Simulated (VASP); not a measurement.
# C (P6_3mc) in VASP: further runs, part 2 of 2

VASP 6.6.1. The steps go on from the part before.

## (3) Single point, PBE

This run uses another cell than the first one, of 10.05 Å³/atom.

INCAR

```
SYSTEM = C
PREC     = Accurate       ! precision mode
ENCUT    = 600            ! plane-wave cutoff, eV
EDIFF    = 1E-6           ! SCF threshold, eV
ISMEAR   = -1             ! smearing method
SIGMA    = 0.05           ! smearing width, eV
LREAL    = .FALSE.        ! projectors in reciprocal space
LASPH    = .TRUE.         ! aspherical terms in the spheres
NELM     = 120            ! most SCF steps
ALGO     = Normal         ! electronic algorithm
ISIF     = 2              ! what is computed and relaxed
LWAVE    = .FALSE.        ! write WAVECAR
LCHARG   = .FALSE.        ! write CHGCAR
GGA      = PE             ! functional
NBANDS   = 16             ! bands
GGA_COMPAT= .FALSE.
```

KPOINTS

```
regular mesh
0
G
  11 11 4
  0 0 0
```

POSCAR

```
C
1.0
    2.5650920863      0.0000000000      0.0000000000
   -1.2825460432      2.2214351722      0.0000000000
    0.0000000000      0.0000000000      7.0514069903
C
4
Direct
    0.0000000000      0.0000000000      0.0000000000
    0.0000000000      0.0000000000      0.5000000000
    0.3333333333      0.6666666667      0.0050000000
    0.6666666667      0.3333333333      0.5050000000
```

Potentials or basis: VASP PAW PBE potentials, release 64 (C).

The run is started by

```sh
> cat potpaw_PBE.64/C/POTCAR > POTCAR
> mpirun -np 1 vasp_std > vasp.out
```

OUTCAR:

```text
SYSTEM = C
   PREC = Accurate
   ENCUT = 600
   EDIFF = 1E-6
   ISMEAR = -1
   LREAL = .FALSE.
   LASPH = .TRUE.
   NELM = 120
   ISIF = 2
   GGA = PE

 ion  position               nearest neighbor table
   1  0.000  0.000  0.000-   3 1.48   3 1.48   3 1.48
   2  0.000  0.000  0.500-   4 1.48   4 1.48   4 1.48
   3  0.333  0.667  0.005-   1 1.48   1 1.48   1 1.48
   4  0.667  0.333  0.505-   2 1.48   2 1.48   2 1.48

  LATTYP: Found a hexagonal cell.
 ALAT       =     2.5650920863
 C/A-ratio  =     2.7489878543
[... 646 lines left out ...]
     15      13.8735      0.00000
     16      13.9775      0.00000

 [... further k-points ...]
[... 5 lines left out ...]
  --------------------------------------------------------------------------------------
  -------------------------------------------------------------------------------------
  Total       -9.7543657     -9.7543680      0.3773274      0.0000000      0.0000000      0.0000000
  in kB     -388.9530915   -388.9531834     15.0458427      0.0000000      0.0000000      0.0000000
  external PRESSURE =    -254.2868107 kB  Pullay stress =       0.0000000 kB

 VOLUME and BASIS-vectors are now :
 -----------------------------------------------------------------------------
  energy-cutoff  :      600.00
  volume of cell :       40.18
      direct lattice vectors                 reciprocal lattice vectors
     2.565092086  0.000000000  0.000000000     0.389849552  0.225079717  0.000000000
    -1.282546043  2.221435172  0.000000000     0.000000000  0.450159434  0.000000000
     0.000000000  0.000000000  7.051406990     0.000000000  0.000000000  0.141815669

 POSITION                                       TOTAL-FORCE (eV/Angst)
 -----------------------------------------------------------------------------------
      0.00000      0.00000      0.00000         0.000000     -0.000000      0.580677
      0.00000      0.00000      3.52570         0.000000      0.000000      0.580677
     -0.00000      1.48096      0.03526        -0.000000      0.000000     -0.580677
      1.28255      0.74048      3.56096        -0.000000      0.000000     -0.580677
 -----------------------------------------------------------------------------------
    total drift:                                0.000000      0.000000      0.000064

  FREE ENERGIE OF THE ION-ELECTRON SYSTEM (eV)
  ---------------------------------------------------
  free  energy   TOTEN  =       -36.4800857092 eV

  energy  without entropy=      -36.4800846496  energy(sigma->0) =      -36.48008518
```

OSZICAR:

```text
N       E                     dE             d eps       ncg     rms          rms(c)
DAV:   1     0.365284382612E+02    0.36528E+02   -0.83785E+03  1536   0.103E+03
DAV:   2    -0.347204375627E+02   -0.71249E+02   -0.65051E+02  2240   0.186E+02
DAV:   3    -0.380540118409E+02   -0.33336E+01   -0.33120E+01  1976   0.376E+01
DAV:   4    -0.380883664738E+02   -0.34355E-01   -0.34283E-01  2024   0.444E+00
DAV:   5    -0.380889581521E+02   -0.59168E-03   -0.59166E-03  1912   0.559E-01    0.759E+00
DAV:   6    -0.368694970257E+02    0.12195E+01   -0.84842E-01  1904   0.556E+00    0.444E+00
DAV:   7    -0.364741467896E+02    0.39535E+00   -0.10543E+00  1904   0.633E+00    0.112E+00
DAV:   8    -0.364803683328E+02   -0.62215E-02   -0.48217E-02  1808   0.128E+00    0.175E-01
DAV:   9    -0.364798987158E+02    0.46962E-03   -0.10707E-03  2064   0.219E-01    0.708E-02
DAV:  10    -0.364800858511E+02   -0.18714E-03   -0.38985E-04  1704   0.123E-01    0.461E-02
DAV:  11    -0.364800853629E+02    0.48818E-06   -0.22905E-05  2048   0.325E-02    0.450E-03
DAV:  12    -0.364800857092E+02   -0.34638E-06   -0.12289E-06  1704   0.781E-03
   1 F= -.36480086E+02 E0= -.36480085E+02  d E =-.105963E-05
```

stdout:

```text
POSCAR found type information on POSCAR C
 POSCAR found :  1 types and       4 ions
 scaLAPACK will be used
 LDA part: xc-table for (Slater+PW92), standard interpolation
 POSCAR, INCAR and KPOINTS ok, starting setup
 FFT: planning ... GRIDC
 FFT: planning ... GRID_SOFT
 FFT: planning ... GRID
 WAVECAR not read
 entering main loop
```

Run time: 32 s. Hardware: 1 thread of Intel Xeon 8481C, shared host; peak memory 0.16 GiB.

Results:

```yaml
Free_energy: -36.4801 eV
Pressure: -25.4 GPa
Largest_force: 0.581 eV/Å
```

Forces in eV/Å, atoms in the order of the input:
```
C    0.000  0.000  0.581
C    0.000  0.000  0.581
C    0.000  0.000 -0.581
C    0.000  0.000 -0.581
```

Caveat: the stress differs along the axes, from -39 to 2 GPa; this functional lacks dispersion, which binds layers or chains, so the pressure and a relaxed spacing across them are unreliable.

## (4) Single point, PBE

This run uses another cell than the first one, of 8.25 Å³/atom.

INCAR

```
SYSTEM = C
ALGO = Normal
EDIFF = 1E-6
ENCUT = 600
GGA = PE
GGA_COMPAT = .False.
ISIF = 2
ISMEAR = -1
LASPH = .True.
LCHARG = .False.
LREAL = .False.
LWAVE = .False.
NBANDS = 16
NELM = 120
PREC = Accurate
SIGMA = 0.05
```

KPOINTS

```
k-points
0
Gamma
  11 11 4
  0 0 0
```

POSCAR

```
C
1.0
    2.4022944008      0.0000000000      0.0000000000
   -1.2011472004      2.0804482242      0.0000000000
    0.0000000000      0.0000000000      6.6038781300
C
4
Direct
    0.0000000000      0.0000000000      0.0000000000
    0.0000000000      0.0000000000      0.5000000000
    0.3333333333      0.6666666667      0.0050000000
    0.6666666667      0.3333333333      0.5050000000
```

The run is started by

```sh
> cat potpaw_PBE.64/C/POTCAR > POTCAR
> mpirun -np 1 vasp_std > vasp.out
```

It took 31 s on 1 thread of Intel Xeon 8481C, shared host; peak memory 0.16 GiB.

Results (log left out):

- Free energy: -36.6237 eV
- Pressure: 25.8 GPa
- Largest force: 0.541 eV/Å

Forces in eV/Å, atoms in the order of the input:
```
C    0.000  0.000  0.541
C    0.000  0.000  0.541
C    0.000  0.000 -0.541
C    0.000  0.000 -0.541
```

Stress tensor (GPa, compression positive):
```
36.82  0.00  0.00
 0.00 36.82  0.00
 0.00  0.00  3.63
```

Caveat: the stress differs along the axes, from 4 to 37 GPa; this functional lacks dispersion, which binds layers or chains, so the pressure and a relaxed spacing across them are unreliable.

## (5) Overview

```tsv
cell	pressure (GPa)	largest force (eV/Å)
a = 2.367, b = 2.367, c = 6.507 Å, angles 90.0, 90.0, 120.0°, 4 atoms	43.0	0.52
a = 2.565, b = 2.565, c = 7.051 Å, angles 90.0, 90.0, 120.0°, 4 atoms	-25.4	0.58
a = 2.402, b = 2.402, c = 6.604 Å, angles 90.0, 90.0, 120.0°, 4 atoms	25.8	0.54
```

Alike in all rows: task single point; level PBE; potentials or basis VASP PAW PBE potentials, release 64 (C); no spin polarisation; k mesh 11 × 11 × 4; cutoff (eV) 600; smearing fermi-dirac 0.05 eV.

Caveats: this functional lacks dispersion, which binds layers or chains, so the pressure and a relaxed spacing across them are unreliable; the stress differs along the axes, from 4 to 62 GPa (at least some runs); the stress differs along the axes, from -39 to 2 GPa (at least some runs); the stress differs along the axes, from 4 to 37 GPa (at least some runs).

Total energies depend on the potentials used, so only differences within one code and one set of settings carry meaning.
